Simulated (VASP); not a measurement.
Here is a VASP 6.6.1 calculation.

File INCAR:

```
SYSTEM = BN
ALGO     = Normal         ! electronic algorithm
EDIFF    = 1E-6           ! SCF threshold, eV
ENCUT    = 600            ! plane-wave cutoff, eV
GGA      = CA             ! functional
GGA_COMPAT= .FALSE.      
ISIF     = 2              ! what is computed and relaxed
ISMEAR   = 0              ! smearing method
LASPH    = .TRUE.         ! aspherical terms in the spheres
LCHARG   = .FALSE.        ! write CHGCAR
LREAL    = .FALSE.        ! projectors in reciprocal space
LWAVE    = .FALSE.        ! write WAVECAR
NBANDS   = 16             ! bands
NELM     = 120            ! most SCF steps
PREC     = Accurate       ! precision mode
SIGMA    = 0.01           ! smearing width, eV
```

KPOINTS

```
k-points
0
G
  12 12 6
  0 0 0
```

Contents of POSCAR:

```
BN
1.0
    2.5231941770      0.0000000000      0.0000000000
   -1.2615970885      2.1851502560      0.0000000000
    0.0000000000      0.0000000000      4.1751300816
B N
2 2
Direct
    0.3333333333      0.6666666667     -0.0190384936
    0.6666666667      0.3333333333      0.4809615064
    0.3333333333      0.6666666667      0.3930384936
    0.6666666667      0.3333333333      0.8930384936
```

Potentials or basis: VASP PAW LDA potentials, release 64 (B, N).

Launch:

```bash
$ cat potpaw_LDA.64/B/POTCAR potpaw_LDA.64/N/POTCAR > POTCAR
$ mpirun -np 1 vasp_std > vasp.out
```

(1) Estimate the band gap on the k mesh.

(2) What does it give for the pressure?

## Answers

(1) 5.00 eV (least direct gap 6.77 eV).

(2) 8.3 GPa.

Caveat: the cell differs from its parent crystal (atoms moved along the polar distortion); the stress differs along the axes, from 6 to 13 GPa; forces of over 1 eV/Å act on the atoms, so gaps and moduli don't describe the material at rest.

Timing: the LDA single point behind this (4 atoms in its input) took 21 s of wall time on one MPI rank of Intel Xeon 8481C. The host was shared, so the time is rough.
